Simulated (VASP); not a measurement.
# MgSi (P4/mmm) in VASP: further runs

The runs below take MgSi through single point, with PBEsol+D3(BJ).

Everything below comes from runs of VASP 6.6.1. Logs are shortened: lines on timing, memory, paths and dates and some standing lists are left out, and cuts for length are marked.

## 1. The cell of the first run

It takes space group P4/mmm (No. 123, tetragonal). Conventional cell: a = 2.808 Å, b = 2.808 Å, c = 3.962 Å, α = 90.00°, β = 90.00°, γ = 90.00°. Within 3.7 Å of Mg (site symmetry 4/mmm) lie 8 Si at 2.80 Å and 4 Mg at 2.81 Å. Within 3.7 Å of Si (site symmetry 4/mmm) lie 8 Mg at 2.80 Å and 4 Si at 2.81 Å.

## 2. Single point, PBEsol+D3(BJ)

The input, INCAR:

```
SYSTEM = MgSi
ALGO = Normal ; EDIFF = 1E-6
ENCUT = 600 ; GGA = PS
GGA_COMPAT = .FALSE. ; ISIF = 2
ISMEAR = -1 ; IVDW = 12
LASPH = .TRUE. ; LCHARG = .FALSE.
LREAL = .FALSE. ; LWAVE = .FALSE.
NBANDS = 10 ; NELM = 120
PREC = Accurate ; SIGMA = 0.01
```

The input, KPOINTS:

```
k-points
0
G
  10 10 7
  0 0 0
```

The input, POSCAR:

```
MgSi
1.0
    2.8080235333      0.0000000000      0.0000000000
    0.0000000000      2.8080235333      0.0000000000
    0.0000000000      0.0000000000      3.9618152090
Mg Si
1 1
Direct
    0.0000000000      0.0000000000      0.0000000000
    0.5000000000      0.5000000000      0.5000000000
```

Potentials or basis: VASP PAW PBE potentials, release 64 (Mg, Si).

Launch:

```bash
cat potpaw_PBE.64/Mg/POTCAR potpaw_PBE.64/Si/POTCAR > POTCAR
mpirun -np 1 vasp_std > vasp.out
```

OUTCAR:

```text
SYSTEM = MgSi
   EDIFF = 1E-6
   ENCUT = 600
   GGA = PS
   ISIF = 2
   ISMEAR = -1
   IVDW = 12
   LASPH = .TRUE.
   LREAL = .FALSE.
   NELM = 120
   PREC = Accurate
 IVDW          = 12

 ion  position               nearest neighbor table
   1  0.000  0.000  0.000-   2 2.80   2 2.80   2 2.80   2 2.80   2 2.80   2 2.80   2 2.80   2 2.80

   2  0.500  0.500  0.500-   1 2.80   1 2.80   1 2.80   1 2.80   1 2.80   1 2.80   1 2.80   1 2.80

  LATTYP: Found a simple tetragonal cell.
 ALAT       =     2.8080235333
 C/A-ratio  =     1.4108910278

  Lattice vectors:

 A1 = (   2.8080235333,   0.0000000000,   0.0000000000)
 A2 = (   0.0000000000,   2.8080235333,   0.0000000000)
 A3 = (   0.0000000000,   0.0000000000,   3.9618152090)

Analysis of symmetry for initial positions (statically):
=====================================================================
 Subroutine PRICEL returns:
 Original cell was already a primitive cell.

 Routine SETGRP: Setting up the symmetry group for a
 simple tetragonal supercell.

 Subroutine GETGRP returns: Found 16 space group operations
 (whereof 16 operations were pure point group operations)
 out of a pool of 16 trial point group operations.

The static configuration has the point symmetry D_4h.

Analysis of symmetry for dynamics (positions and initial velocities):
=====================================================================
 Subroutine PRICEL returns:
 Original cell was already a primitive cell.

 Routine SETGRP: Setting up the symmetry group for a
 simple tetragonal supercell.

 Subroutine GETGRP returns: Found 16 space group operations
 (whereof 16 operations were pure point group operations)
 out of a pool of 16 trial point group operations.

The dynamic configuration has the point symmetry D_4h.

 Subroutine INISYM returns: Found 16 space group operations
 (whereof 16 operations are pure point group operations),
 and found     1 'primitive' translations

----------------------------------------------------------------------------------------

                                     Primitive cell

  volume of cell :      31.2389

  direct lattice vectors                    reciprocal lattice vectors
     2.808023533  0.000000000  0.000000000     0.356122372  0.000000000  0.000000000
     0.000000000  2.808023533  0.000000000     0.000000000  0.356122372  0.000000000
     0.000000000  0.000000000  3.961815209     0.000000000  0.000000000  0.252409551

  length of vectors
     2.808023533  2.808023533  3.961815209     0.356122372  0.356122372  0.252409551

  position of ions in fractional coordinates (direct lattice)
     0.000000000  0.000000000  0.000000000
     0.500000000  0.500000000  0.500000000

  ion indices of the primitive-cell ions
   primitive index   ion index
                 1           1
                 2           2

----------------------------------------------------------------------------------------

 KPOINTS: k-points

Automatic generation of k-mesh.
 Grid dimensions read from file:
 generate k-points for:   10   10    7

 Generating k-lattice:

  Cartesian coordinates                     Fractional coordinates (reciprocal lattice)
     0.035612237  0.000000000  0.000000000     0.100000000  0.000000000  0.000000000
     0.000000000  0.035612237  0.000000000     0.000000000  0.100000000  0.000000000
     0.000000000  0.000000000  0.036058507     0.000000000  0.000000000  0.142857143

  Length of vectors
     0.035612237  0.035612237  0.036058507

  Shift w.r.t. Gamma in fractional coordinates (k-lattice)
     0.000000000  0.000000000  0.000000000

 Subroutine IBZKPT returns following result:
 ===========================================

 Found     84 irreducible k-points:

 Following reciprocal coordinates:
            Coordinates               Weight
  0.000000  0.000000  0.000000      1.000000
  0.100000  0.000000  0.000000      4.000000
  0.200000  0.000000  0.000000      4.000000
  0.300000  0.000000  0.000000      4.000000
  0.400000  0.000000  0.000000      4.000000
  0.500000  0.000000  0.000000      2.000000
[... 16 lines left out ...]
  0.100000  0.000000  0.142857      8.000000
  0.200000  0.000000  0.142857      8.000000
 [... further k-points ...]
   k-points           NKPTS =     84   k-points in BZ     NKDIM =     84   number of bands    NBANDS=     10
   number of dos      NEDOS =    301   number of ions     NIONS =      2
   total plane-waves  NPLWV =  18432
   dimension x,y,z NGX =    24 NGY =   24 NGZ =   32
   dimension x,y,z NGXF=    48 NGYF=   48 NGZF=   64
   ions per type =               1   1
   NGX,Y,Z   is equivalent  to a cutoff of  14.21, 14.21, 13.43 a.u.
   NGXF,Y,Z  is equivalent  to a cutoff of  28.42, 28.42, 26.86 a.u.
 SYSTEM =  MgSi
   PREC   = accura    normal or accurate (medium, high low for compatibility)
   ISTART =      0    job   : 0-new  1-cont  2-samecut
   ICHARG =      2    charge: 1-file 2-atom 10-const
   ISPIN  =      1    spin polarized calculation?
   LNONCOLLINEAR =      F non collinear calculations
   LSORBIT =      F    spin-orbit coupling
   LASPH  =      T    aspherical Exc in radial PAW
   ENCUT  =  600.0 eV  44.10 Ry    6.64 a.u.   5.61  5.61  7.91*2*pi/ulx,y,z
   NELM   =    120;   NELMIN=  2; NELMDL= -5     # of ELM steps
   EDIFF  = 0.1E-05   stopping-criterion for ELM
   LREAL  =      F    real-space projection
   EDIFFG = 0.1E-04   stopping-criterion for IOM
   NSW    =      0    number of steps for IOM
   IBRION =     -1    ionic relax: 0-MD 1-quasi-New 2-CG
   NFREE  =      0    steps in history (QN), initial steepest desc. (CG)
   ISIF   =      2    stress and relaxation
   ISYM   =      2    0-nonsym 1-usesym 2-fastsym
   POTIM  = 0.5000    time-step for ionic-motion
   TEBEG  =    0.0;   TEEND  =   0.0 temperature during run
   PSTRESS=    0.0 pullay stress
   NELECT =       6.0000    total number of electrons
   NUPDOWN=      -1.0000    fix difference up-down
   EMIN   =  10.00;   EMAX   =-10.00  energy-range for DOS
   EFERMI =   0.00;   METHOD = LEGACY
   ISMEAR =    -1;   SIGMA  =   0.01  broadening in eV -4-tet -1-fermi 0-gaus
   EFERMI_NEDOS =   21; number of points for ismear=-14 and -15
   IALGO  =     38    algorithm
   IMIX   =      4    mixing-type and parameters
     AMIX     =   0.40;   BMIX     =  1.00
     AMIX_MAG =   1.60;   BMIX_MAG =  1.00
  volume/ion in A,a.u.               =      15.62       105.41
  Fermi-wavevector in a.u.,A,eV,Ry     =   0.944554  1.784948 12.138870  0.892182
  Thomas-Fermi vector in A             =   2.072370
   LORBIT       =      0    0 simple, 1 ext, 2 COOP (PROOUT), +10 PAW based schemes
   GGA     = PS    functional components
   LHFCALC =     F    Hartree Fock is set to
   AEXX    =    0.0000 exact exchange contribution
   IVDW    =    12    specifies the selected vdW correction
   LEPSILON=     F    determine dielectric tensor
   LRPA    =     F    only Hartree local field effects (RPA)
 non-spin polarized calculation
  energy-cutoff  :      600.00
  volume of cell :       31.24
 maximum number of plane-waves:      1055
 NGX is ok and might be reduce to    24

 number of electron       6.0000000 magnetization

 Free energy of the ion-electron system (eV)
  ---------------------------------------------------
  ext. energy  EPLUGINS =         0.00000000
  ---------------------------------------------------
  free energy    TOTEN  =        -7.28193117 eV

  energy without entropy =       -7.28160044  energy(sigma->0) =       -7.28176581

 E-fermi :   7.0621     XC(G=0): -10.3669

 val. band max:        7.0376041940   @ k =   0.5000   0.3000   0.4286
 cond. band min:       7.0639022695   @ k =   0.2000   0.0000   0.0000
 fundamental gap:      0.0262980755
 Fermi energy:         7.0621462143

 k-point     1 :       0.0000    0.0000    0.0000
  band No.  band energies     occupation
      1      -4.9173      2.00000
      2       3.9820      2.00000
      3       6.0775      2.00000
      4      11.8637      0.00000
      5      11.8637      0.00000
      6      12.4597      0.00000
      7      16.3343      0.00000
      8      20.0850      0.00000
      9      20.0850      0.00000
     10      20.5789      0.00000

 k-point     2 :       0.1000    0.0000    0.0000
  band No.  band energies     occupation
      1      -4.7349      2.00000
      2       4.1401      2.00000
      3       6.2521      2.00000
      4       9.4307      0.00000
      5      12.0072      0.00000
      6      13.9791      0.00000
      7      17.5731      0.00000
      8      18.0254      0.00000
      9      19.4224      0.00000
     10      20.2580      0.00000

 k-point     3 :       0.2000    0.0000    0.0000
  band No.  band energies     occupation
      1      -4.1914      2.00000
      2       4.6091      2.00000
      3       6.4093      2.00000
      4       7.0639      0.91242
      5      12.4298      0.00000
      6      14.8992      0.00000
      7      15.3023      0.00000
      8      16.9846      0.00000
      9      20.7707      0.00000
     10      20.9298      0.00000

 k-point     4 :       0.3000    0.0000    0.0000
  band No.  band energies     occupation
      1      -3.3013      2.00000
      2       4.0777      2.00000
      3       5.3646      2.00000
      4       7.7556      0.00000
      5      12.8636      0.00000
      6      13.0957      0.00000
      7      14.7619      0.00000
      8      15.9366      0.00000
      9      20.5781      0.00000
     10      21.5968      0.00000
[... 222 lines left out ...]
 k-point    22 :       0.0000    0.0000    0.1429
  band No.  band energies     occupation
      1      -4.7656      2.00000
      2       2.5260      2.00000
      3       7.8927      0.00000
      4      11.9454      0.00000
      5      11.9454      0.00000
      6      12.6281      0.00000
      7      16.4827      0.00000
      8      19.1735      0.00000
      9      19.1735      0.00000
     10      19.3919      0.00000

 k-point    23 :       0.1000    0.0000    0.1429
  band No.  band energies     occupation
      1      -4.5838      2.00000
      2       2.6955      2.00000
      3       8.0395      0.00000
      4       9.5667      0.00000
      5      12.0899      0.00000
      6      14.1177      0.00000
      7      16.6099      0.00000
      8      17.8946      0.00000
      9      19.3284      0.00000
     10      19.9125      0.00000

 k-point    24 :       0.2000    0.0000    0.1429
  band No.  band energies     occupation
      1      -4.0421      2.00000
      2       3.1977      2.00000
      3       6.7272      2.00000
      4       8.6410      0.00000
      5      12.5155      0.00000
      6      13.8976      0.00000
      7      15.1142      0.00000
      8      18.4207      0.00000
      9      19.7848      0.00000
     10      20.9710      0.00000

 [... further k-points ...]

------------------------ aborting loop because EDIFF is reached ----------------------------------------

 Edisp (eV)   -0.72969

 E8    (eV) :    -0.4739

  FORCE on cell =-STRESS in cart. coord.  units (eV):
  Direction    XX          YY          ZZ          XY          YZ          ZX
  --------------------------------------------------------------------------------------
  -------------------------------------------------------------------------------------
  Total       0.56062     0.56062     0.35694     0.00000     0.00000     0.00000
  in kB      28.75290    28.75290    18.30684     0.00000     0.00000     0.00000
  external pressure =       25.27 kB  Pullay stress =        0.00 kB

 VOLUME and BASIS-vectors are now :
 -----------------------------------------------------------------------------
  energy-cutoff  :      600.00
  volume of cell :       31.24
      direct lattice vectors                 reciprocal lattice vectors
     2.808023533  0.000000000  0.000000000     0.356122372  0.000000000  0.000000000
     0.000000000  2.808023533  0.000000000     0.000000000  0.356122372  0.000000000
     0.000000000  0.000000000  3.961815209     0.000000000  0.000000000  0.252409551

 POSITION                                       TOTAL-FORCE (eV/Angst)
 -----------------------------------------------------------------------------------
      0.00000      0.00000      0.00000         0.000000      0.000000      0.000000
      1.40401      1.40401      1.98091         0.000000      0.000000      0.000000
 -----------------------------------------------------------------------------------
    total drift:                               -0.000000     -0.000000     -0.000000

  FREE ENERGIE OF THE ION-ELECTRON SYSTEM (eV)
  ---------------------------------------------------
  free  energy   TOTEN  =        -8.0116219628 eV

  energy  without entropy=       -8.0112912251  energy(sigma->0) =       -8.01145659
```

Run time: 14 s. Hardware: 1 thread of Intel Xeon (Emerald Rapids), shared host; peak memory 0.18 GiB.

What came out:

```
Free energy                : -8.0116 eV
Pressure                   : 2.5 GPa
Band gap on the k mesh     : zero (bands 3 and 4 overlap by 6.78 eV)
Dispersion energy per atom : -0.365 eV
```

Levels at points of the mesh, in eV from the Fermi level:
```tsv
k point	band 1	band 2	band 3	band 4	band 5	band 6	band 7	band 8
(0.00, 0.00, 0.00)	-11.98	-3.08	-0.98	4.80	4.80	5.40	9.27	13.02
(0.50, 0.00, 0.00)	-8.24	-6.43	-0.17	2.77	2.90	4.54	7.25	10.86
(0.50, 0.50, 0.00)	-4.26	-3.38	-3.38	0.18	3.09	5.57	5.57	6.83
```

Caveat: three body term missing; the PAW data sets were made with another functional, which shifts forces and pressure a little.

## 3. Single point, PBEsol+D3(BJ)

This run uses another cell than the first one, of 17.35 Å³/atom.

The input, INCAR:

```
PREC     = Accurate       # precision mode
ENCUT    = 600            # plane-wave cutoff, eV
EDIFF    = 1E-6           # SCF threshold, eV
ISMEAR   = -1             # smearing method
SIGMA    = 0.01           # smearing width, eV
LREAL    = False          # projectors in reciprocal space
LASPH    = True           # aspherical terms in the spheres
NELM     = 120            # most SCF steps
ALGO     = Normal         # electronic algorithm
ISIF     = 2              # what is computed and relaxed
LWAVE    = False          # write WAVECAR
LCHARG   = False          # write CHGCAR
GGA      = PS             # functional
IVDW     = 12             # dispersion correction
NBANDS   = 10             # bands
GGA_COMPAT= False
```

The input, KPOINTS:

```
Automatic mesh
0
Gamma
  10 10 7
```

The input, POSCAR:

```
MgSi
1.0
    2.9083940000      0.0000000000      0.0000000000
    0.0000000000      2.9083940000      0.0000000000
    0.0000000000      0.0000000000      4.1034270000
Mg Si
1 1
Direct
    0.0000000000      0.0000000000      0.0000000000
    0.5000000000      0.5000000000      0.5000000000
```

Potentials or basis: VASP PAW PBE potentials, release 64 (Mg, Si).

Launch:

```bash
cat potpaw_PBE.64/Mg/POTCAR potpaw_PBE.64/Si/POTCAR > POTCAR
mpirun -np 1 vasp_std > vasp.out
```

Run time: 17 s. Hardware: 1 thread of Intel Xeon 8481C, shared host; peak memory 0.19 GiB.

It converged, with:

- Free energy: -7.9800 eV
- Pressure: -4.6 GPa
- Band gap on the k mesh: zero (bands 3 and 4 overlap by 6.20 eV)
- Dispersion energy per atom: -0.327 eV

Stress tensor (GPa, compression positive):
```
-3.90  0.00  0.00
 0.00 -3.90  0.00
 0.00  0.00 -6.14
```

Levels at points of the mesh, in eV from the Fermi level:
| k point | band 1 | band 2 | band 3 | band 4 | band 5 | band 6 |
| --- | --- | --- | --- | --- | --- | --- |
| (0.00, 0.00, 0.00) | -11.21 | -2.77 | -0.92 | 4.39 | 4.39 | 5.47 |
| (0.50, 0.00, 0.00) | -7.85 | -5.84 | -0.06 | 2.56 | 2.94 | 4.17 |
| (0.50, 0.50, 0.00) | -4.34 | -3.03 | -3.03 | 0.43 | 2.80 | 5.61 |

Caveat: three body term missing; the cell stands under tension; the PAW data sets were made with another functional, which shifts forces and pressure a little.

## 4. Single point, PBEsol+D3(BJ)

This run uses another cell than the first one, of 19.09 Å³/atom.

The input, INCAR:

```
ALGO = Normal ; EDIFF = 1E-6
ENCUT = 600 ; GGA = PS
GGA_COMPAT = F ; ISIF = 2
ISMEAR = -1 ; IVDW = 12
LASPH = T ; LCHARG = F
LREAL = F ; LWAVE = F
NBANDS = 10 ; NELM = 120
PREC = Accurate ; SIGMA = 0.01
```

The input, KPOINTS:

```
k-points
0
Gamma
  10 10 7
```

The input, POSCAR:

```
MgSi
1.0
    3.0022772941      0.0000000000      0.0000000000
    0.0000000000      3.0022772941      0.0000000000
    0.0000000000      0.0000000000      4.2358860973
Mg Si
1 1
Direct
    0.0000000000      0.0000000000      0.0000000000
    0.5000000000      0.5000000000      0.5000000000
```

Launch:

```bash
cat potpaw_PBE.64/Mg/POTCAR potpaw_PBE.64/Si/POTCAR > POTCAR
mpirun -np 1 vasp_std > vasp.out
```

Run time: 11 s. Hardware: 1 thread of Intel Xeon 8481C, shared host; peak memory 0.19 GiB.

Results (log left out):

```yaml
Free_energy: -7.8304 eV
Pressure: -8.8 GPa
Band_gap_on_the_k_mesh: zero (bands 3 and 4 overlap by 5.70 eV)
Dispersion_energy_per_atom: -0.297 eV
```

Stress tensor (GPa, compression positive):
```
 -7.89   0.00   0.00
  0.00  -7.89   0.00
  0.00   0.00 -10.60
```

Levels at points of the mesh, in eV from the Fermi level:
| k point | band 1 | band 2 | band 3 | band 4 | band 5 | band 6 | band 7 | band 8 |
| --- | --- | --- | --- | --- | --- | --- | --- | --- |
| (0.00, 0.00, 0.00) | -10.61 | -2.55 | -0.95 | 4.00 | 4.00 | 5.46 | 7.64 | 12.04 |
| (0.50, 0.00, 0.00) | -7.58 | -5.39 | -0.03 | 2.33 | 2.92 | 3.80 | 5.94 | 9.60 |
| (0.50, 0.50, 0.00) | -4.48 | -2.79 | -2.79 | 0.56 | 2.52 | 5.58 | 5.58 | 5.86 |

Caveat: three body term missing; the cell stands under tension; the PAW data sets were made with another functional, which shifts forces and pressure a little.

## 5. The runs side by side

| cell | gap on the mesh (eV) | pressure (GPa) |
| --- | --- | --- |
| a = 2.808, b = 2.808, c = 3.962 Å, 2 atoms | none | 2.5 |
| a = 2.908, b = 2.908, c = 4.103 Å, 2 atoms | none | -4.6 |
| a = 3.002, b = 3.002, c = 4.236 Å, 2 atoms | none | -8.8 |

Alike in all rows: task single point; level PBEsol+D3(BJ); potentials or basis VASP PAW PBE potentials, release 64 (Mg, Si); no spin polarisation; k mesh 10 × 10 × 7; cutoff (eV) 600; smearing fermi-dirac 0.01 eV.

Caveats: three body term missing; the PAW data sets were made with another functional, which shifts forces and pressure a little; the cell stands under tension (at least some runs).

Total energies depend on the potentials used, so only differences within one code and one set of settings carry meaning.

The gap in the log of VASP goes by the Fermi energy; the results here count the filled bands.